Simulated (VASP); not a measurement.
Input of a VASP 6.6.1 run:

File INCAR:

```
PREC = Accurate ; ENCUT = 520
EDIFF = 1E-7 ; ISMEAR = -1
SIGMA = 0.03 ; LREAL = False
LASPH = True ; NELM = 80
ALGO = Normal ; ISIF = 2
LWAVE = False ; LCHARG = False
GGA = PS ; NBANDS = 32
```

File KPOINTS:

```
regular mesh
0
Gamma
  6 6 6
```

Contents of POSCAR:

```
TaAs3Pt2
1.0
   -2.6766441947      2.7831297265      3.4264572867
    2.6766441947     -2.7831297265      3.4264572867
    2.6766441947      2.7831297265     -3.4264572867
Ta As Pt
1 3 2
Direct
   -0.0023725052     -0.0023725052      0.0000000000
    0.6444137901      0.3937854309      0.7493716408
    0.6444137901      0.8950421493      0.2506283592
    0.1989512665      0.6989512665      0.5000000000
    0.6260062546      0.3822968292      0.2437094254
    0.1385874038      0.3822968292      0.7562905746
```

Potentials or basis: VASP PAW PBE potentials, release 64 (Ta_pv, As, Pt).

The run is started by

```sh
$ cat potpaw_PBE.64/Ta_pv/POTCAR potpaw_PBE.64/As/POTCAR potpaw_PBE.64/Pt/POTCAR > POTCAR
$ mpirun -np 1 vasp_std > vasp.out
```

Problem. Predict the band gap on the k mesh.

Solution. Zero (bands 23 and 24 overlap by 0.63 eV).

Problem. What does it give for the largest force?

Solution. 0.025 eV/Å.

Problem. Predict the pressure.

Solution. 0.3 GPa.

Forces in eV/Å, atoms in the order of the input:
```
Ta   0.000  0.000  0.008
As   0.006  0.000 -0.020
As  -0.006  0.000 -0.020
As   0.000  0.000  0.025
Pt   0.000 -0.016  0.004
Pt   0.000  0.016  0.004
```

Caveat: the PAW data sets were made with another functional, which shifts forces and pressure a little; spin-orbit coupling is left out, which moves the levels of the heavy elements.

The PBEsol single point behind this (6 atoms in its input) took 5 min of wall time on one MPI rank of Intel Xeon 8259CL. The host was shared with other jobs, which can slow a run.
